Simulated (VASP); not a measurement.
The system is TiAs.

```
Ti As
1.0
     3.58633    0.00000    0.00000
     0.00000    3.58633    0.00000
     0.00000    0.00000    2.80932
Ti As
1 1
Direct
  0.00000 0.00000 0.00000
  0.50000 0.50000 0.00000
```

Base run:

* Program: VASP 6.6.1
* Functional: BLYP
* Potentials or basis: VASP PAW PBE potentials, release 64 (Ti_sv, As)
* Cutoff: 500 eV
* k mesh: 8 × 8 × 9
* Occupations: fermi-dirac, width 0.05 eV
* Spin: no spin polarisation

Its results: band gap on the k mesh zero (an odd number of electrons rules out a gap without spin polarisation); pressure 10.9 GPa.

Task: After a change of settings the same cell gave: band gap on the k mesh zero (an odd number of electrons rules out a gap without spin polarisation); pressure 5.1 GPa. Which change was it?
A. functional from BLYP to PBEsol
B. functional from BLYP to RPBE
C. functional from BLYP to PBE; occupations from fermi-dirac, width 0.05 eV to gaussian, width 0.03 eV

Result: C.

Caveats: the cell stands under pressure; an odd number of electrons without spin polarisation forces a metal; a magnetic or distorted state may lie lower; the PAW data sets were made with another functional, which shifts forces and pressure a little (at least some runs).

Run times: 8 timed runs behind this (inputs of 2 atoms) took 29 s to 3 min of wall time each (median 40 s), on one MPI rank of Intel Xeon 8481C. Of these: PBEsol single point, 29 s; PBE single point (4 runs), 30 to 69 s each; RPBE single point, 39 s; BLYP single point, 51 s. The times give a sense of scale, and aren't a controlled comparison. The hosts were shared, so the times are rough.
